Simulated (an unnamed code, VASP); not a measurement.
## Os: VASP beside the unnamed code

The input INCAR:

```
SYSTEM = Os
  ALGO = Normal
  EDIFF = 1E-6
  ENCUT = 600
  GGA = CA
  GGA_COMPAT = .FALSE.
  ISIF = 2
  ISMEAR = -1
  LASPH = .TRUE.
  LCHARG = .FALSE.
  LREAL = .FALSE.
  LWAVE = .FALSE.
  NBANDS = 15
  NELM = 120
  PREC = Accurate
  SIGMA = 0.15
```

File KPOINTS:

```
k-points
0
G
  11 11 6
  0 0 0
```

Contents of POSCAR:

```
Os
1.0
    2.6971481730      0.0000000000      0.0000000000
   -1.3485740865      2.3357988390      0.0000000000
    0.0000000000      0.0000000000      4.2613185190
Os
2
Direct
    0.3333333333      0.6666666667      0.2500000000
    0.6666666667      0.3333333333      0.7500000000
```

Input for the unnamed code:

```yaml
crystal:
  lattice:
    - [2.697148172970776, 0.0, 0.0]
    - [-1.348574086485388, 2.3357988390289646, 0.0]
    - [0.0, 0.0, 4.261318518994133]
  atoms:
    - { symbol: Os, position: [0.3333333333333333, 0.6666666666666666, 0.25] }
    - { symbol: Os, position: [0.6666666666666666, 0.3333333333333333, 0.75] }
accuracy: low
basis:
  ecutwfc: 500.0
kpoints:
  mp_grid:
    grid: [11, 11, 6]
hamiltonian:
  xc: lda
  pseudopotentials:
    kind: paw
scf:
  self_checks: low
  convergence:
    dr2_threshold: 1.0e-09
  lower_state_search: standard
  occupations:
    method: fermi_dirac
    width: 0.15
  initial_density:
    normalization: atom
output:
  stress: true
```

Alike in both runs: task single point; functional LDA; k mesh 11 × 11 × 6; occupations fermi-dirac, width 0.15 eV; no spin polarisation.

|  | VASP | unnamed code |
| --- | --- | --- |
| version | VASP 6.6.1 | unnamed code |
| potentials or method | VASP PAW LDA potentials, release 64 (Os), cutoff 600 eV | plane waves, PAW |
| valence electrons in the cell | 16 | 32 |

|  | VASP | unnamed code | unnamed code less VASP |
| --- | --- | --- | --- |
| pressure (GPa) | 11.5 | 10.0 | -1.54 |
| traceless stress, the component that is largest in VASP (GPa) | 0.78 | 0.88 | +0.093 |

LDA's correlation is that of Perdew and Zunger in VASP and of Perdew and Wang (1992) in the unnamed code. VASP's potentials hold 16 valence electrons a cell and the unnamed code's 32, so a difference there can come from the potentials and not from the codes. The unnamed code's warnings: stress scf threshold loose.

Neither program's run includes spin-orbit coupling.
